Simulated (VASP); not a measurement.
# CdTe (Imm2) in VASP: relaxation of the atoms with PBEsol

Aim: the relaxation of the atoms of CdTe with PBEsol.

Program: VASP 6.6.1. These are calculated values, not measurements. Logs are shortened: lines on timing, memory, paths and dates and some standing lists are left out, and cuts for length are marked.

## Step 1: The cell of the first run

It takes space group Imm2 (No. 44, orthorhombic). Conventional cell: a = 4.578 Å, b = 4.635 Å, c = 6.474 Å, α = 90.00°, β = 90.00°, γ = 90.00°. Within 3.7 Å of Cd (site symmetry mm2) lie 4 Te at 2.80 to 2.83 Å. Te (site symmetry mm2) has 4 Cd at 2.80 to 2.83 Å within 3.7 Å.

## Step 2: Relaxation of the atoms, PBEsol (strained cell)

Input file INCAR:

```
SYSTEM = CdTe
PREC = Accurate ; ENCUT = 450
EDIFF = 1E-7 ; ISMEAR = 0
SIGMA = 0.02 ; LREAL = .False.
LASPH = .True. ; NELM = 120
ALGO = Normal ; ISIF = 2
LWAVE = .False. ; LCHARG = .False.
GGA = PS ; IBRION = 2
NSW = 60 ; EDIFFG = -0.002
GGA_COMPAT = .False. ; NELMIN = 4
```

Input file KPOINTS:

```
Automatic mesh
0
Gamma
  6 6 6
  0 0 0
```

Input file POSCAR:

```
CdTe
1.0
    0.0202829665      3.2574444196      3.2371614531
    3.2574444196      0.0202829665      3.2371614531
    3.2777273861      3.2777273861      0.0000000000
Cd Te
1 1
Direct
    0.0000000000      0.0000000000      0.0000000000
    0.2500000000      0.2500000000      0.2500000000
```

Potentials or basis: VASP PAW PBE potentials, release 64 (Cd, Te).

Started as:

```sh
$ cat potpaw_PBE.64/Cd/POTCAR potpaw_PBE.64/Te/POTCAR > POTCAR
$ mpirun -np 1 vasp_std > vasp.out
```

OUTCAR:

```text
SYSTEM = CdTe
   PREC = Accurate
   ENCUT = 450
   EDIFF = 1E-7
   ISMEAR = 0
   LREAL = .False.
   LASPH = .True.
   NELM = 120
   ISIF = 2
   GGA = PS
   IBRION = 2
   NSW = 60
   EDIFFG = -0.002
   NELMIN = 4

 ion  position               nearest neighbor table
   1  0.000  0.000  0.000-   2 2.80   2 2.80   2 2.83   2 2.83
   2  0.250  0.250  0.250-   1 2.80   1 2.80   1 2.83   1 2.83

  LATTYP: Found a body centered orthorhombic cell.
 ALAT       =     4.5780376306
 B/A-ratio  =     1.0125313283
 C/A-ratio  =     1.4142135624

  Lattice vectors:

 A1 = (   3.2574444196,   0.0202829665,  -3.2371614531)
 A2 = (  -3.2574444196,  -0.0202829665,  -3.2371614531)
 A3 = (   0.0202829665,   3.2574444196,   3.2371614531)

Analysis of symmetry for initial positions (statically):
=====================================================================
 Subroutine PRICEL returns:
 Original cell was already a primitive cell.

 Routine SETGRP: Setting up the symmetry group for a
 body centered orthorhombic supercell.

 Subroutine GETGRP returns: Found  4 space group operations
 (whereof  4 operations were pure point group operations)
 out of a pool of  8 trial point group operations.

The static configuration has the point symmetry C_2v.

Analysis of symmetry for dynamics (positions and initial velocities):
=====================================================================
 Subroutine PRICEL returns:
 Original cell was already a primitive cell.

 Routine SETGRP: Setting up the symmetry group for a
 body centered orthorhombic supercell.

 Subroutine GETGRP returns: Found  4 space group operations
 (whereof  4 operations were pure point group operations)
 out of a pool of  8 trial point group operations.

The dynamic configuration has the point symmetry C_2v.

 Subroutine INISYM returns: Found  4 space group operations
 (whereof  4 operations are pure point group operations),
 and found     1 'primitive' translations

----------------------------------------------------------------------------------------

                                     Primitive cell

  volume of cell :      68.6960

  direct lattice vectors                    reciprocal lattice vectors
     0.020282966  3.257444420  3.237161453    -0.154456306  0.154456306  0.154456306
     3.257444420  0.020282966  3.237161453     0.154456306 -0.154456306  0.154456306
     3.277727386  3.277727386  0.000000000     0.152544718  0.152544718 -0.154456306

  length of vectors
     4.592447040  4.592447040  4.635406523     0.267526170  0.267526170  0.265323449

  position of ions in fractional coordinates (direct lattice)
     0.000000000  0.000000000  0.000000000
     0.250000000  0.250000000  0.250000000

  ion indices of the primitive-cell ions
   primitive index   ion index
                 1           1
                 2           2

----------------------------------------------------------------------------------------

 KPOINTS: Automatic mesh

Automatic generation of k-mesh.
 Grid dimensions read from file:
 generate k-points for:    6    6    6

 Generating k-lattice:

  Cartesian coordinates                     Fractional coordinates (reciprocal lattice)
    -0.025742718  0.025742718  0.025742718     0.166666667 -0.000000000  0.000000000
     0.025742718 -0.025742718  0.025742718    -0.000000000  0.166666667  0.000000000
     0.025424120  0.025424120 -0.025742718     0.000000000  0.000000000  0.166666667

  Length of vectors
     0.044587695  0.044587695  0.044220575

  Shift w.r.t. Gamma in fractional coordinates (k-lattice)
     0.000000000  0.000000000  0.000000000

 Subroutine IBZKPT returns following result:
 ===========================================

 Found     46 irreducible k-points:

 Following reciprocal coordinates:
            Coordinates               Weight
  0.000000  0.000000  0.000000      1.000000
  0.166667  0.000000  0.000000      4.000000
  0.333333  0.000000  0.000000      4.000000
  0.500000  0.000000  0.000000      2.000000
  0.166667  0.166667  0.000000      2.000000
  0.333333  0.166667  0.000000      4.000000
[... 16 lines left out ...]
 -0.166667  0.333333  0.166667      4.000000
  0.500000  0.500000  0.166667      4.000000
 [... further k-points ...]
   k-points           NKPTS =     46   k-points in BZ     NKDIM =     46   number of bands    NBANDS=     13
   number of dos      NEDOS =    301   number of ions     NIONS =      2
   total plane-waves  NPLWV =  32768
   dimension x,y,z NGX =    32 NGY =   32 NGZ =   32
   dimension x,y,z NGXF=    64 NGYF=   64 NGZF=   64
   ions per type =               1   1
   NGX,Y,Z   is equivalent  to a cutoff of  11.58, 11.58, 11.48 a.u.
   NGXF,Y,Z  is equivalent  to a cutoff of  23.17, 23.17, 22.95 a.u.
 SYSTEM =  CdTe
   PREC   = accura    normal or accurate (medium, high low for compatibility)
   ISTART =      0    job   : 0-new  1-cont  2-samecut
   ICHARG =      2    charge: 1-file 2-atom 10-const
   ISPIN  =      1    spin polarized calculation?
   LNONCOLLINEAR =      F non collinear calculations
   LSORBIT =      F    spin-orbit coupling
   LASPH  =      T    aspherical Exc in radial PAW
   ENCUT  =  450.0 eV  33.07 Ry    5.75 a.u.   7.94  7.94  8.02*2*pi/ulx,y,z
   NELM   =    120;   NELMIN=  4; NELMDL= -5     # of ELM steps
   EDIFF  = 0.1E-06   stopping-criterion for ELM
   LREAL  =      F    real-space projection
   EDIFFG = -.2E-02   stopping-criterion for IOM
   NSW    =     60    number of steps for IOM
   IBRION =      2    ionic relax: 0-MD 1-quasi-New 2-CG
   NFREE  =      1    steps in history (QN), initial steepest desc. (CG)
   ISIF   =      2    stress and relaxation
   ISYM   =      2    0-nonsym 1-usesym 2-fastsym
   POTIM  = 0.5000    time-step for ionic-motion
   TEBEG  =    0.0;   TEEND  =   0.0 temperature during run
   PSTRESS=    0.0 pullay stress
   NELECT =      18.0000    total number of electrons
   NUPDOWN=      -1.0000    fix difference up-down
   EMIN   =  10.00;   EMAX   =-10.00  energy-range for DOS
   EFERMI =   0.00;   METHOD = LEGACY
   ISMEAR =     0;   SIGMA  =   0.02  broadening in eV -4-tet -1-fermi 0-gaus
   EFERMI_NEDOS =   21; number of points for ismear=-14 and -15
   IALGO  =     38    algorithm
   IMIX   =      4    mixing-type and parameters
     AMIX     =   0.40;   BMIX     =  1.00
     AMIX_MAG =   1.60;   BMIX_MAG =  1.00
  volume/ion in A,a.u.               =      34.35       231.79
  Fermi-wavevector in a.u.,A,eV,Ry     =   1.047583  1.979645 14.931446  1.097430
  Thomas-Fermi vector in A             =   2.182469
   LORBIT       =      0    0 simple, 1 ext, 2 COOP (PROOUT), +10 PAW based schemes
   GGA     = PS    functional components
   LHFCALC =     F    Hartree Fock is set to
   AEXX    =    0.0000 exact exchange contribution
   IVDW    =     0    specifies the selected vdW correction
   LEPSILON=     F    determine dielectric tensor
   LRPA    =     F    only Hartree local field effects (RPA)
 conjugate gradient relaxation of ions
 non-spin polarized calculation
 Gauss-broadening in eV      SIGMA  =   0.02
  energy-cutoff  :      450.00
  volume of cell :       68.70
 maximum number of plane-waves:      1504
   NGX = 15   NGY = 15   NGZ = 17

--------------------------------------- Ionic step        1  -------------------------------------------

 number of electron      18.0000007 magnetization

 Free energy of the ion-electron system (eV)
  ---------------------------------------------------
  ext. energy  EPLUGINS =         0.00000000
  ---------------------------------------------------
  free energy    TOTEN  =        -5.48213554 eV

  energy without entropy =       -5.48213554  energy(sigma->0) =       -5.48213554

------------------------ aborting loop because EDIFF is reached ----------------------------------------

  FORCE on cell =-STRESS in cart. coord.  units (eV):
  Direction    XX          YY          ZZ          XY          YZ          ZX
  --------------------------------------------------------------------------------------
  -------------------------------------------------------------------------------------
  Total       -0.0705665     -0.0705665     -0.0255972     -0.1970001      0.0000000      0.0000000
  in kB       -1.6458028     -1.6458028     -0.5969965     -4.5945767      0.0000000      0.0000000
  external PRESSURE =      -1.2962007 kB  Pullay stress =       0.0000000 kB
[... 57 lines left out ...]
  energy  without entropy=       -5.4825127536  energy(sigma->0) =       -5.48251275

--------------------------------------- Ionic step        3  -------------------------------------------

 number of electron      18.0000006 magnetization

 Free energy of the ion-electron system (eV)
  ---------------------------------------------------
  ext. energy  EPLUGINS =         0.00000000
  ---------------------------------------------------
  free energy    TOTEN  =        -5.48270210 eV

  energy without entropy =       -5.48270210  energy(sigma->0) =       -5.48270210

 E-fermi :   2.2594     XC(G=0):  -8.7383

 val. band max:        2.1555601701   @ k =   0.0000   0.0000   0.0000
 cond. band min:       2.7617211650   @ k =   0.0000   0.0000   0.0000
 fundamental gap:      0.6061609948
 Fermi energy:         2.2593583970

 k-point     1 :       0.0000    0.0000    0.0000
  band No.  band energies     occupation
      1      -9.0277      2.00000
      2      -6.0991      2.00000
      3      -6.0965      2.00000
      4      -6.0964      2.00000
      5      -5.8402      2.00000
      6      -5.8392      2.00000
      7       2.0919      2.00000
      8       2.1421      2.00000
      9       2.1556      2.00000
     10       2.7617      0.00000
     11       6.6264      0.00000
     12       6.6811      0.00000
     13       6.7369      0.00000
[... 353 lines left out ...]
 k-point    24 :       0.5000    0.5000    0.1667
  band No.  band energies     occupation
      1      -8.5391      2.00000
      2      -5.9766      2.00000
      3      -5.9604      2.00000
      4      -5.9068      2.00000
      5      -5.8173      2.00000
      6      -5.4107      2.00000
      7      -1.9640      2.00000
      8      -0.0589      2.00000
      9       0.5402      2.00000
     10       4.9282      0.00000
     11       5.6413      0.00000
     12       9.0276      0.00000
     13       9.7503      0.00000

 [... further k-points ...]

------------------------ aborting loop because EDIFF is reached ----------------------------------------

  FORCE on cell =-STRESS in cart. coord.  units (eV):
  Direction    XX          YY          ZZ          XY          YZ          ZX
  --------------------------------------------------------------------------------------
  -------------------------------------------------------------------------------------
  Total       -0.0768067     -0.0768067     -0.0312570     -0.1061882      0.0000000      0.0000000
  in kB       -1.7913412     -1.7913412     -0.7289975     -2.4765970      0.0000000      0.0000000
  external PRESSURE =      -1.4372266 kB  Pullay stress =       0.0000000 kB
[... 17 lines left out ...]
  FREE ENERGIE OF THE ION-ELECTRON SYSTEM (eV)
  ---------------------------------------------------
  free  energy   TOTEN  =        -5.4827020981 eV

  energy  without entropy=       -5.4827020981  energy(sigma->0) =       -5.48270210

 reached required accuracy - stopping structural energy minimisation
```

Run time: 66 s. Hardware: 1 thread of Oxide Virtual Turin-like, shared host; peak memory 0.17 GiB.

What came out:

* Free energy: -5.4827 eV
* Energy gained by relaxing: 0.3 meV/atom
* Ionic steps: 3
* Pressure after relaxing: -0.1 GPa
* Band gap on the k mesh: 0.61 eV

Step by step:
```tsv
step	energy change (eV)	largest force (eV/Å)	pressure (GPa)
1	0.0000	0.0704	-0.13
2	-0.0004	0.0408	-0.14
3	-0.0006	0.0000	-0.14
```

Final structure:
```
Cd Te
1.0
     0.02028    3.25744    3.23716
     3.25744    0.02028    3.23716
     3.27773    3.27773    0.00000
Cd Te
1 1
Direct
  0.00125 0.00125 0.99875
  0.24875 0.24875 0.25125
```

Levels at points of the mesh, in eV from the valence-band top:
```tsv
k point	band 6	band 7	band 8	band 9	band 10	band 11	band 12	band 13
(0.00, 0.00, 0.00)	-7.99	-0.06	-0.01	0.00	0.61	4.47	4.53	4.58
(0.50, 0.00, 0.00)	-7.65	-4.43	-0.85	-0.78	1.65	5.06	5.11	6.89
(0.50, 0.50, 0.00)	-7.52	-4.31	-1.95	-1.84	2.41	2.60	8.68	8.98
(0.00, 0.00, 0.50)	-7.66	-4.46	-0.78	-0.77	1.74	5.12	5.14	6.91
(0.50, 0.00, 0.50)	-7.53	-4.34	-1.88	-1.87	2.49	2.59	8.60	9.00
```

Caveat: the cell differs from its parent crystal (strained cell); semilocal functionals underestimate gaps, and a narrow one can read as zero; the PAW data sets were made with another functional, which shifts forces and pressure a little; spin-orbit coupling is left out, which moves the levels of the heavy elements.
